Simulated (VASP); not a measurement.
Zr2Te3O: single point with PBE

Crystal: Zr2Te3O.

```
Zr Te O
1.0
     4.71606    0.00000    0.00000
     0.00000    4.71606    0.00000
     0.00000    0.00000    8.68935
Zr Te O
2 3 1
Direct
  0.00000 0.00000 0.31233
  0.00000 0.00000 0.68767
  0.00000 0.50000 0.50000
  0.50000 0.00000 0.50000
  0.00000 0.00000 0.00000
  0.50000 0.50000 0.00000
```

The cell was generated, and may not be a known phase.

```yaml
Program: VASP 6.6.1
Task: single point
Functional: PBE
Potentials_or_basis: VASP PAW PBE potentials, release 64 (Zr_sv, Te, O)
Cutoff: 600 eV
k_mesh: 3 × 3 × 2
Occupations: gaussian, width 0.15 eV
Spin: no spin polarisation
```

| Item | Value |
| --- | --- |
| Pressure | 0.3 GPa |
| Largest force | 0.003 eV/Å |
| Band gap on the k mesh | zero (bands 24 and 25 overlap by 0.14 eV) |

Forces in eV/Å, atoms in the order of the input:
```
Zr   0.000  0.000 -0.003
Zr   0.000  0.000  0.003
Te   0.000  0.000  0.000
Te   0.000  0.000  0.000
Te   0.000  0.000  0.000
O    0.000  0.000  0.000
```

Stress tensor (GPa, compression positive):
```
0.42 0.00 0.00
0.00 0.42 0.00
0.00 0.00 0.14
```

Levels at points of the mesh, in eV from the Fermi level:
```
           k point  band 22  band 23  band 24  band 25  band 26  band 27
(0.00, 0.00, 0.00)    -0.62    -0.48    -0.05     0.42     0.42     0.65
(0.00, 0.00, 0.50)    -0.76    -0.04     0.02     0.04     0.04     0.65
```

Run time: 65 s on 1 thread of Intel Xeon 8481C (shared host), peak memory 0.34 GiB.

Caveat: the k points lie up to 0.44 Å⁻¹ apart; spin-orbit coupling is left out, which moves the levels of the heavy elements.
